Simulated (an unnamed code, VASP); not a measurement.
# One calculation of Al2Cu, two programs

File INCAR:

```
SYSTEM = Al2Cu
PREC = Accurate ; ENCUT = 520
EDIFF = 1E-7 ; ISMEAR = 0
SIGMA = 0.15 ; LREAL = .FALSE.
LASPH = .TRUE. ; NELM = 100
ALGO = Fast ; ISIF = 2
LWAVE = .FALSE. ; LCHARG = .FALSE.
GGA = PE ; NBANDS = 26
```

KPOINTS

```
Automatic mesh
0
G
  10 10 10
  0 0 0
```

POSCAR

```
Al2Cu
1.0
   -3.0564000000      3.0564000000      2.4412820339
    3.0564000000     -3.0564000000      2.4412820339
    3.0564000000      3.0564000000     -2.4412820339
Al Cu
4 2
Direct
    0.1587211657      0.6587211657      0.8174423314
    0.6587211657      0.8412788343      0.5000000000
    0.8412788343      0.3412788343      0.1825576686
    0.3412788343      0.1587211657      0.5000000000
    0.7500000000      0.7500000000      0.0000000000
    0.2500000000      0.2500000000      0.0000000000
```

Input for the unnamed code:

```yaml
crystal:
  lattice:
    - [-3.0564, 3.0564, 2.4412820339]
    - [3.0564, -3.0564, 2.4412820339]
    - [3.0564, 3.0564, -2.4412820339]
  atoms:
    - { symbol: Al, position: [0.1587211657, 0.6587211657, 0.8174423314] }
    - { symbol: Al, position: [0.6587211657, 0.8412788343, 0.5] }
    - { symbol: Al, position: [0.8412788343, 0.3412788343, 0.1825576686] }
    - { symbol: Al, position: [0.3412788343, 0.1587211657, 0.5] }
    - { symbol: Cu, position: [0.75, 0.75, 0.0] }
    - { symbol: Cu, position: [0.25, 0.25, 0.0] }
basis:
  ecutwfc: 520.0
kpoints:
  mp_grid: { grid: [10, 10, 10] }
hamiltonian:
  xc: pbe
  pseudopotentials: { kind: paw, paw: { folder: soft_1 } }
scf:
  occupations: { method: gaussian, width: 0.15 }
output:
  forces: true
  stress: true
  eigenvalues: true
```

Alike in both runs: task single point; functional PBE; k mesh 10 × 10 × 10; occupations gaussian, width 0.15 eV; no spin polarisation.

|  | VASP | unnamed code |
| --- | --- | --- |
| version | VASP 6.6.1 | unnamed code |
| potentials or method | VASP PAW PBE potentials, release 64 (Al, Cu) | scalar-relativistic, plane waves, PAW |
| plane-wave cutoff (eV) | 520 | 520 |
| valence electrons in the cell | 34 | 50 |

```tsv
	VASP	unnamed code	unnamed code less VASP
gap on the k mesh at the Fermi level (eV)	none	none	-
pressure (GPa)	-1.8	-1.9	-0.10
traceless stress, the component that is largest in VASP (GPa)	0.82	0.80	-0.025
rms of the force components (eV/Å)	0.010	0.009	-0.0017
```

Atom by atom the forces differ by 0.002 eV/Å (rms over components). A gap of «none» marks a metal or a gap that the smearing closes. The functional is the same, so the differences come from potentials, cutoffs and numerics. VASP's potentials hold 34 valence electrons a cell and the unnamed code's 50, so a difference there can come from the potentials and not from the codes.

Cost of the runs:

- unnamed code: 3.9 s of wall time on 4 threads of an Intel Xeon 6975P-C (Granite Rapids), started by `dft run input.yaml --threads 4 --pin off --max-ram 8192MiB --backend cpu --events-out ev --progress --plain --runs-dir out`.

Each time is that of a single run on a shared host, so it is rough. A time includes anything else that the run computed. The unnamed code was a development build.
